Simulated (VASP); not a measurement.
# Be4ZnSe: single point with PBE

Crystal: Be4ZnSe.

```
Be Zn Se
1.0
     3.64310   -3.46586    0.00000
     3.64310    3.46586    0.00000
     0.00000    0.00000    3.60443
Be Zn Se
4 1 1
Direct
  0.17145 0.82855 0.50000
  0.82855 0.17145 0.50000
  0.28879 0.28879 0.00000
  0.71121 0.71121 0.00000
  0.00000 0.00000 0.00000
  0.50000 0.50000 0.50000
```

The cell was generated, and may not be a known phase.

```
Program             : VASP 6.6.1
Task                : single point
Functional          : PBE
Potentials or basis : VASP PAW PBE potentials, release 64 (Be, Zn, Se)
Cutoff              : 600 eV
k mesh              : 4 × 4 × 5
Occupations         : gaussian, width 0.2 eV
Spin                : no spin polarisation
```

```yaml
Pressure: 0.1 GPa
Largest_force: 0.054 eV/Å
Band_gap_on_the_k_mesh: zero (bands 13 and 14 overlap by 0.74 eV)
```

Forces on the atoms (eV/Å):
```
Be   0.000  0.054  0.000
Be   0.000 -0.054  0.000
Be   0.001  0.000  0.000
Be  -0.001  0.000  0.000
Zn   0.000  0.000  0.000
Se   0.000  0.000  0.000
```

Stress tensor (GPa, compression positive):
```
 0.49  0.00  0.00
 0.00 -0.14  0.00
 0.00  0.00  0.03
```

Levels at points of the mesh, in eV from the Fermi level:
| k point | band 10 | band 11 | band 12 | band 13 | band 14 | band 15 | band 16 | band 17 |
| --- | --- | --- | --- | --- | --- | --- | --- | --- |
| (0.00, 0.00, 0.00) | -4.26 | -2.08 | -1.90 | 0.07 | 0.16 | 1.03 | 1.24 | 2.78 |
| (0.50, 0.00, 0.00) | -4.09 | -4.07 | -2.11 | 0.18 | 0.63 | 1.32 | 2.46 | 3.76 |
| (0.50, 0.50, 0.00) | -4.01 | -1.77 | -0.55 | 0.50 | 0.74 | 2.15 | 2.42 | 3.52 |

Run time: 18 s on 1 thread of Intel(R) Xeon(R) 6975P-C (Granite Rapids) (shared host), peak memory 0.23 GiB.

Caveat: semilocal functionals underestimate gaps, and a narrow one can read as zero.
